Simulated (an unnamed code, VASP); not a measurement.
# Two plane-wave programs on ZnSe

Contents of INCAR:

```
SYSTEM = ZnSe
  ALGO = Normal
  EDIFF = 1E-6
  ENCUT = 520
  GGA = PE
  ISIF = 2
  ISMEAR = 0
  IVDW = 12
  LASPH = .TRUE.
  LCHARG = .TRUE.
  LELF = .TRUE.
  LREAL = .FALSE.
  LVHAR = .TRUE.
  LWAVE = .FALSE.
  NBANDS = 26
  NELM = 100
  PREC = Accurate
  SIGMA = 0.05
```

Contents of KPOINTS:

```
k-points
0
G
  8 8 6
  0 0 0
```

File POSCAR:

```
ZnSe
1.0
    4.2234723341      0.0000000000      0.0000000000
    0.0000000000      4.2234723341      0.0000000000
    0.0000000000      0.0000000000      5.7421202562
Zn Se
2 2
Direct
    0.0000000000      0.0000000000      0.0000000000
    0.5000000000      0.5000000000      0.0000000000
    0.0000000000      0.5000000000      0.2462800000
    0.5000000000      0.0000000000      0.7537200000
```

Input for the unnamed code:

```yaml
crystal:
  lattice:
    - [4.2234723341, 0.0, 0.0]
    - [0.0, 4.2234723341, 0.0]
    - [0.0, 0.0, 5.7421202562]
  atoms:
    - { symbol: Zn, position: [0.0, 0.0, 0.0] }
    - { symbol: Zn, position: [0.5, 0.5, 0.0] }
    - { symbol: Se, position: [0.0, 0.5, 0.24628] }
    - { symbol: Se, position: [0.5, 0.0, 0.75372] }
basis:
  ecutwfc: 420
kpoints:
  mp_grid: { grid: [8, 8, 6] }
hamiltonian:
  xc: pbe
  dispersion: d3bj
scf:
  occupations: { method: gaussian, width: 0.05 }
output:
  forces: true
  stress: true
  eigenvalues: true
```

Alike in both runs: task single point; functional PBE; dispersion D3(BJ); k mesh 8 × 8 × 6; occupations gaussian, width 0.05 eV; no spin polarisation.

|  | VASP | unnamed code |
| --- | --- | --- |
| version | VASP 6.6.1 | unnamed code |
| potentials or method | VASP PAW PBE potentials, release 64 (Zn, Se) | scalar-relativistic, plane waves, PAW |
| plane-wave cutoff (eV) | 520 | 420 |
| valence electrons in the cell | 36 | 56 |

```tsv
	VASP	unnamed code	unnamed code less VASP
gap on the k mesh at the Fermi level (eV)	1.29	1.30	+0.010
least direct gap on the mesh (eV)	1.29	1.30	+0.010
pressure (GPa)	-2.3	-2.5	-0.18
traceless stress, the component that is largest in VASP (GPa)	1.44	1.46	+0.015
rms of the force components (eV/Å)	0.075	0.060	-0.0148
```

Atom by atom the forces differ by 0.015 eV/Å (rms over components). VASP's potentials hold 36 valence electrons a cell and the unnamed code's 56, so a difference there can come from the potentials and not from the codes.
